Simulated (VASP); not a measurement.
# Lu (Im-3m) in VASP: a series of runs

Runs on Lu. Level: PBE. Tasks: single point.

All numbers are computed with VASP 6.6.1; they aren't measurements. Logs are shortened: lines on timing, memory, paths and dates and some standing lists are left out, and cuts for length are marked.

## (1) The cell of the first run

The structure is cubic, space group Im-3m (No. 229). The conventional cell has a = 3.821 Å, b = 3.821 Å, c = 3.821 Å, α = 90.00°, β = 90.00°, γ = 90.00°. Lu (site symmetry m-3m) has 14 Lu at 3.31 to 3.82 Å within 4.4 Å.

## (2) Single point, PBE (volume scaled by 0.9405)

INCAR

```
SYSTEM = Lu
PREC     = Accurate       ! precision mode
ENCUT    = 520            ! plane-wave cutoff, eV
EDIFF    = 1E-6           ! SCF threshold, eV
ISMEAR   = -1             ! smearing method
SIGMA    = 0.08           ! smearing width, eV
LREAL    = .FALSE.        ! projectors in reciprocal space
LASPH    = .TRUE.         ! aspherical terms in the spheres
NELM     = 80             ! most SCF steps
ALGO     = Normal         ! electronic algorithm
ISIF     = 2              ! what is computed and relaxed
LWAVE    = .FALSE.        ! write WAVECAR
LCHARG   = .FALSE.        ! write CHGCAR
GGA      = PE             ! functional
NBANDS   = 18             ! bands
```

KPOINTS

```
Automatic mesh
0
G
  15 15 15
  0 0 0
```

POSCAR

```
Lu
1.0
   -1.9104979226      1.9104979226      1.9104979226
    1.9104979226     -1.9104979226      1.9104979226
    1.9104979226      1.9104979226     -1.9104979226
Lu
1
Direct
    0.0000000000      0.0000000000      0.0000000000
```

Potentials or basis: VASP PAW PBE potentials, release 64 (Lu).

Run with:

```
> cat potpaw_PBE.64/Lu/POTCAR > POTCAR
> mpirun -np 1 vasp_std > vasp.out
```

OUTCAR:

```text
SYSTEM = Lu
   PREC = Accurate
   ENCUT = 520
   EDIFF = 1E-6
   ISMEAR = -1
   LREAL = .FALSE.
   LASPH = .TRUE.
   NELM = 80
   ISIF = 2
   GGA = PE

 ion  position               nearest neighbor table
   1  0.000  0.000  0.000-

  LATTYP: Found a body centered cubic cell.
 ALAT       =     3.8209958452

  Lattice vectors:

 A1 = (  -1.9104979226,   1.9104979226,   1.9104979226)
 A2 = (   1.9104979226,  -1.9104979226,   1.9104979226)
 A3 = (   1.9104979226,   1.9104979226,  -1.9104979226)

Analysis of symmetry for initial positions (statically):
=====================================================================
 Subroutine PRICEL returns:
 Original cell was already a primitive cell.

 Routine SETGRP: Setting up the symmetry group for a
 body centered cubic supercell.

 Subroutine GETGRP returns: Found 48 space group operations
 (whereof 48 operations were pure point group operations)
 out of a pool of 48 trial point group operations.

The static configuration has the point symmetry O_h .

Analysis of symmetry for dynamics (positions and initial velocities):
=====================================================================
 Subroutine PRICEL returns:
 Original cell was already a primitive cell.

 Routine SETGRP: Setting up the symmetry group for a
 body centered cubic supercell.

 Subroutine GETGRP returns: Found 48 space group operations
 (whereof 48 operations were pure point group operations)
 out of a pool of 48 trial point group operations.

The dynamic configuration has the point symmetry O_h .

 Subroutine INISYM returns: Found 48 space group operations
 (whereof 48 operations are pure point group operations),
 and found     1 'primitive' translations

----------------------------------------------------------------------------------------

                                     Primitive cell

  volume of cell :      27.8933

  direct lattice vectors                    reciprocal lattice vectors
    -1.910497923  1.910497923  1.910497923     0.000000000  0.261711878  0.261711878
     1.910497923 -1.910497923  1.910497923     0.261711878  0.000000000  0.261711878
     1.910497923  1.910497923 -1.910497923     0.261711878  0.261711878  0.000000000

  length of vectors
     3.309079470  3.309079470  3.309079470     0.370116488  0.370116488  0.370116488

  position of ions in fractional coordinates (direct lattice)
     0.000000000  0.000000000  0.000000000

  ion indices of the primitive-cell ions
   primitive index   ion index
                 1           1

----------------------------------------------------------------------------------------

 KPOINTS: Automatic mesh

Automatic generation of k-mesh.
 Grid dimensions read from file:
 generate k-points for:   15   15   15

 Generating k-lattice:

  Cartesian coordinates                     Fractional coordinates (reciprocal lattice)
     0.000000000  0.017447459  0.017447459     0.066666667  0.000000000  0.000000000
     0.017447459  0.000000000  0.017447459     0.000000000  0.066666667  0.000000000
     0.017447459  0.017447459  0.000000000     0.000000000  0.000000000  0.066666667

  Length of vectors
     0.024674433  0.024674433  0.024674433

  Shift w.r.t. Gamma in fractional coordinates (k-lattice)
     0.000000000  0.000000000  0.000000000

 Subroutine IBZKPT returns following result:
 ===========================================

 Found    120 irreducible k-points:

 Following reciprocal coordinates:
            Coordinates               Weight
  0.000000  0.000000  0.000000      1.000000
  0.066667  0.000000  0.000000     12.000000
  0.133333  0.000000  0.000000     12.000000
  0.200000  0.000000  0.000000     12.000000
  0.266667  0.000000  0.000000     12.000000
  0.333333  0.000000  0.000000     12.000000
[... 16 lines left out ...]
  0.333333  0.200000  0.000000     48.000000
  0.400000  0.200000  0.000000     24.000000
 [... further k-points ...]
   k-points           NKPTS =    120   k-points in BZ     NKDIM =    120   number of bands    NBANDS=     18
   number of dos      NEDOS =    301   number of ions     NIONS =      1
   total plane-waves  NPLWV =  21952
   dimension x,y,z NGX =    28 NGY =   28 NGZ =   28
   dimension x,y,z NGXF=    56 NGYF=   56 NGZF=   56
   ions per type =               1
   NGX,Y,Z   is equivalent  to a cutoff of  14.07, 14.07, 14.07 a.u.
   NGXF,Y,Z  is equivalent  to a cutoff of  28.13, 28.13, 28.13 a.u.
 SYSTEM =  Lu
   PREC   = accura    normal or accurate (medium, high low for compatibility)
   ISTART =      0    job   : 0-new  1-cont  2-samecut
   ICHARG =      2    charge: 1-file 2-atom 10-const
   ISPIN  =      1    spin polarized calculation?
   LNONCOLLINEAR =      F non collinear calculations
   LSORBIT =      F    spin-orbit coupling
   LASPH  =      T    aspherical Exc in radial PAW
   ENCUT  =  520.0 eV  38.22 Ry    6.18 a.u.   6.15  6.15  6.15*2*pi/ulx,y,z
   NELM   =     80;   NELMIN=  2; NELMDL= -5     # of ELM steps
   EDIFF  = 0.1E-05   stopping-criterion for ELM
   LREAL  =      F    real-space projection
   EDIFFG = 0.1E-04   stopping-criterion for IOM
   NSW    =      0    number of steps for IOM
   IBRION =     -1    ionic relax: 0-MD 1-quasi-New 2-CG
   NFREE  =      0    steps in history (QN), initial steepest desc. (CG)
   ISIF   =      2    stress and relaxation
   ISYM   =      2    0-nonsym 1-usesym 2-fastsym
   POTIM  = 0.5000    time-step for ionic-motion
   TEBEG  =    0.0;   TEEND  =   0.0 temperature during run
   PSTRESS=    0.0 pullay stress
   NELECT =      25.0000    total number of electrons
   NUPDOWN=      -1.0000    fix difference up-down
   EMIN   =  10.00;   EMAX   =-10.00  energy-range for DOS
   EFERMI =   0.00;   METHOD = LEGACY
   ISMEAR =    -1;   SIGMA  =   0.08  broadening in eV -4-tet -1-fermi 0-gaus
   EFERMI_NEDOS =   21; number of points for ismear=-14 and -15
   IALGO  =     38    algorithm
   IMIX   =      4    mixing-type and parameters
     AMIX     =   0.40;   BMIX     =  1.00
     AMIX_MAG =   1.60;   BMIX_MAG =  1.00
  volume/ion in A,a.u.               =      27.89       188.23
  Fermi-wavevector in a.u.,A,eV,Ry     =   1.578416  2.982775 33.897535  2.491399
  Thomas-Fermi vector in A             =   2.678951
   LORBIT       =      0    0 simple, 1 ext, 2 COOP (PROOUT), +10 PAW based schemes
   GGA     = PE    functional components
   LHFCALC =     F    Hartree Fock is set to
   AEXX    =    0.0000 exact exchange contribution
   IVDW    =     0    specifies the selected vdW correction
   LEPSILON=     F    determine dielectric tensor
   LRPA    =     F    only Hartree local field effects (RPA)
 non-spin polarized calculation
  energy-cutoff  :      520.00
  volume of cell :       27.89
 maximum number of plane-waves:       767
 NGX is ok and might be reduce to    28
   NGX = 13   NGY = 13   NGZ = 13

 number of electron      25.0000005 magnetization

 Free energy of the ion-electron system (eV)
  ---------------------------------------------------
  ext. energy  EPLUGINS =         0.00000000
  ---------------------------------------------------
  free energy    TOTEN  =        -4.38667108 eV

  energy without entropy =       -4.34158238  energy(sigma->0) =       -4.36412673

 E-fermi :   2.5578     XC(G=0): -10.8787

 val. band max:        2.5407679720   @ k =   0.3333   0.2000   0.1333
 cond. band min:       2.5604577125   @ k =   0.2667   0.2000   0.0000
 fundamental gap:      0.0196897405
 Fermi energy:         2.5578322928

 k-point     1 :       0.0000    0.0000    0.0000
  band No.  band energies     occupation
      1     -53.7489      2.00000
      2     -24.1394      2.00000
      3     -24.1394      2.00000
      4     -24.1394      2.00000
      5      -3.7244      2.00000
      6      -2.5373      2.00000
[... 10 lines left out ...]
     17       7.0629      0.00000
     18      14.4496      0.00000

 k-point     2 :       0.0667    0.0000    0.0000
  band No.  band energies     occupation
      1     -53.7472      2.00000
      2     -24.1657      2.00000
      3     -24.1477      2.00000
      4     -24.1395      2.00000
      5      -3.5874      2.00000
      6      -2.5360      2.00000
[... 10 lines left out ...]
     17       7.0611      0.00000
     18      14.5888      0.00000

 k-point     3 :       0.1333    0.0000    0.0000
  band No.  band energies     occupation
      1     -53.7424      2.00000
      2     -24.2392      2.00000
      3     -24.1710      2.00000
      4     -24.1397      2.00000
      5      -3.1898      2.00000
      6      -2.5326      2.00000
[... 10 lines left out ...]
     17       7.0699      0.00000
     18      14.8964      0.00000

 k-point     4 :       0.2000    0.0000    0.0000
  band No.  band energies     occupation
      1     -53.7354      2.00000
      2     -24.3455      2.00000
      3     -24.2051      2.00000
      4     -24.1401      2.00000
      5      -2.5727      2.00000
      6      -2.5285      2.00000
[... 10 lines left out ...]
     17       7.1204      0.00000
     18      14.9193      0.00000

 k-point     5 :       0.2667    0.0000    0.0000
  band No.  band energies     occupation
      1     -53.7273      2.00000
      2     -24.4647      2.00000
      3     -24.2440      2.00000
      4     -24.1405      2.00000
      5      -2.5257      2.00000
      6      -2.5034      2.00000
[... 10 lines left out ...]
     17       7.2402      0.00000
     18      14.2183      0.00000

 k-point     6 :       0.3333    0.0000    0.0000
  band No.  band energies     occupation
      1     -53.7195      2.00000
      2     -24.5759      2.00000
      3     -24.2808      2.00000
      4     -24.1410      2.00000
      5      -2.5251      2.00000
      6      -2.4961      2.00000
[... 307 lines left out ...]
 k-point    21 :       0.2000    0.2000    0.0000
  band No.  band energies     occupation
      1     -53.7176      2.00000
      2     -24.5561      2.00000
      3     -24.2958      2.00000
      4     -24.1846      2.00000
      5      -2.5128      2.00000
      6      -2.5022      2.00000
[... 10 lines left out ...]
     17       8.2099      0.00000
     18      12.6924      0.00000

 k-point    22 :       0.2667    0.2000    0.0000
  band No.  band energies     occupation
      1     -53.7119      2.00000
      2     -24.6055      2.00000
      3     -24.3483      2.00000
      4     -24.1923      2.00000
      5      -2.5119      2.00000
      6      -2.5094      2.00000
[... 10 lines left out ...]
     17       9.2302      0.00000
     18      11.5770      0.00000

 k-point    23 :       0.3333    0.2000    0.0000
  band No.  band energies     occupation
      1     -53.7080      2.00000
      2     -24.6340      2.00000
      3     -24.3900      2.00000
      4     -24.1959      2.00000
      5      -2.5171      2.00000
      6      -2.5097      2.00000
[... 10 lines left out ...]
     17      10.0598      0.00000
     18      10.6921      0.00000

 k-point    24 :       0.4000    0.2000    0.0000
  band No.  band energies     occupation
      1     -53.7066      2.00000
      2     -24.6430      2.00000
      3     -24.4059      2.00000
      4     -24.1970      2.00000
      5      -2.5188      2.00000
      6      -2.5101      2.00000
[... 10 lines left out ...]
     17       9.9312      0.00000
     18      10.8204      0.00000

 [... further k-points ...]
[... 5 lines left out ...]
  --------------------------------------------------------------------------------------
  -------------------------------------------------------------------------------------
  Total        0.5330037      0.5330037      0.5330037      0.0000000      0.0000000     -0.0000000
  in kB       30.6154804     30.6154804     30.6154804      0.0000000      0.0000000     -0.0000000
  external PRESSURE =      30.6154804 kB  Pullay stress =       0.0000000 kB

 VOLUME and BASIS-vectors are now :
 -----------------------------------------------------------------------------
  energy-cutoff  :      520.00
  volume of cell :       27.89
      direct lattice vectors                 reciprocal lattice vectors
    -1.910497923  1.910497923  1.910497923     0.000000000  0.261711878  0.261711878
     1.910497923 -1.910497923  1.910497923     0.261711878  0.000000000  0.261711878
     1.910497923  1.910497923 -1.910497923     0.261711878  0.261711878  0.000000000

 POSITION                                       TOTAL-FORCE (eV/Angst)
 -----------------------------------------------------------------------------------
      0.00000      0.00000      0.00000        -0.000000      0.000000     -0.000000
 -----------------------------------------------------------------------------------
    total drift:                                0.000000     -0.000000      0.000000

  FREE ENERGIE OF THE ION-ELECTRON SYSTEM (eV)
  ---------------------------------------------------
  free  energy   TOTEN  =        -4.3866710753 eV

  energy  without entropy=       -4.3415823840  energy(sigma->0) =       -4.36412673
```

It took 1.9 min on 1 thread of AMD EPYC 7R13, shared host; peak memory 0.18 GiB.

Results:

| Quantity | Value |
| --- | --- |
| Free energy | -4.3867 eV |
| Pressure | 3.1 GPa |

Levels at points of the mesh, in eV from the Fermi level:
```
           k point  band 8  band 9  band 10  band 11  band 12  band 13  band 14  band 15  band 16  band 17
(0.00, 0.00, 0.00)   -5.10   -4.99    -4.99    -4.99    -4.97     2.17     2.17     2.17     4.51     4.51
```

Caveat: spin-orbit coupling is left out, which moves the levels of the heavy elements.

## (3) Single point, PBE (volume scaled by 0.98)

INCAR

```
SYSTEM = Lu
  PREC = Accurate
  ENCUT = 520
  EDIFF = 1E-6
  ISMEAR = -1
  SIGMA = 0.08
  LREAL = .False.
  LASPH = .True.
  NELM = 100
  ALGO = Normal
  ISIF = 2
  LWAVE = .False.
  LCHARG = .False.
  GGA = PE
  NBANDS = 18
```

KPOINTS

```
Automatic mesh
0
Gamma
  15 15 15
  0 0 0
```

POSCAR

```
Lu
1.0
   -1.9368782772      1.9368782772      1.9368782772
    1.9368782772     -1.9368782772      1.9368782772
    1.9368782772      1.9368782772     -1.9368782772
Lu
1
Direct
    0.0000000000      0.0000000000      0.0000000000
```

Potentials or basis: VASP PAW PBE potentials, release 64 (Lu).

Run with:

```
> cat potpaw_PBE.64/Lu/POTCAR > POTCAR
> mpirun -np 1 vasp_std > vasp.out
```

It took 2 min on 1 thread of AMD EPYC 7R13, shared host; peak memory 0.18 GiB.

The run converged. Its results:

* Free energy: -4.4018 eV
* Pressure: 1.0 GPa

Levels at points of the mesh, in eV from the Fermi level:
```
           k point  band 8  band 9  band 10  band 11  band 12  band 13  band 14  band 15  band 16  band 17
(0.00, 0.00, 0.00)   -5.16   -5.06    -5.06    -5.06    -5.05     2.13     2.13     2.13     4.37     4.37
```

Caveat: spin-orbit coupling is left out, which moves the levels of the heavy elements.

(Continued in part 2 of 2.)
